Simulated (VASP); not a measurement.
TiCo, 2 atoms in the cell. Symmetry: Pm-3m, No. 221, cubic system. The conventional cell has a = 2.939 Å, b = 2.939 Å, c = 2.939 Å, α = 90.00°, β = 90.00°, γ = 90.00°. Within 3.4 Å of Ti (site symmetry m-3m) lie 8 Co at 2.54 Å and 6 Ti at 2.94 Å. Within 3.4 Å of Co (site symmetry m-3m) lie 8 Ti at 2.54 Å and 6 Co at 2.94 Å. 

| Item | Value |
| --- | --- |
| Program | VASP 6.6.1 |
| Task | single point |
| Functional | PBEsol |
| Potentials or basis | VASP PAW PBE potentials, release 64 (Ti_sv, Co) |
| Cutoff | 520 eV |
| k mesh | 14 × 14 × 14 |
| Occupations | gaussian, width 0.1 eV |
| Spin | collinear spin, ferromagnetic start |
| Starting moments | [0.0, 0.27] μB |
| Dipole correction | no |
| Further INCAR settings | ALGO = Fast; EDIFF = 1e-06; NBANDS = 22 |

Potentials or basis: VASP PAW PBE potentials, release 64 (Ti_sv, Co).

Launch:

```console
$ cat potpaw_PBE.64/Ti_sv/POTCAR potpaw_PBE.64/Co/POTCAR > POTCAR
$ mpirun -np 1 vasp_std > vasp.out
```

Hardware: 1 thread of Intel(R) Xeon(R) 6975P-C (Granite Rapids) (shared host).

Task: Estimate the wall time of this run.

Result: Wall time 57 s on 1 thread of Intel(R) Xeon(R) 6975P-C (Granite Rapids), with other jobs on the host, peak memory 0.23 GiB. Counts: scf iterations 20, k points 120.
